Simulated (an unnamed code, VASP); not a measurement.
## Two plane-wave programs on Li2O

```xyz
3
Lattice="0.0000 2.3746 2.1846 2.3746 0.0000 2.1846 2.3746 2.3746 0.0000" Properties=species:S:1:pos:R:3 pbc="T T T"
Li    1.1873    1.1873    1.0923
Li    3.5619    3.5619    3.2769
O     0.0000    0.0000    0.0000
```

Alike in both runs: task single point; functional PBE; k mesh 10 × 10 × 10; occupations gaussian, width 0.05 eV; no spin polarisation.

```csv
,VASP,unnamed code
version,VASP 6.6.1,unnamed code
potentials or method,"VASP PAW PBE potentials, release 64 (Li_sv, O)","scalar-relativistic, plane waves, PAW"
plane-wave cutoff (eV),750,420
valence electrons in the cell,12,12
```

The unnamed code gave:

| Property | Result |
| --- | --- |
| gap on the k mesh at the Fermi level (eV) | 4.72 |
| least direct gap on the mesh (eV) | 5.13 |
| pressure (GPa) | 0.3 |
| traceless stress, the component that is largest in VASP (GPa) | 9.78 |

Problem. What did VASP give for the same quantities?

Solution. gap on the k mesh at the Fermi level (eV): 4.71; least direct gap on the mesh (eV): 5.13; pressure (GPa): 0.0; traceless stress, the component that is largest in VASP (GPa): 9.77.

The functional is the same, so the differences come from potentials, cutoffs and numerics.

Cost of the runs:

- unnamed code: 2.2 s of wall time on 1 thread of an Arm Neoverse N1, started by `dft run input.yaml --threads 1 --pin off --max-ram 2560MiB --backend cpu --events-out ev --progress --plain --runs-dir out`.

Each run was timed once on a shared host, so it is rough. A run may also have computed things that aren't shown. The unnamed code was a development build.
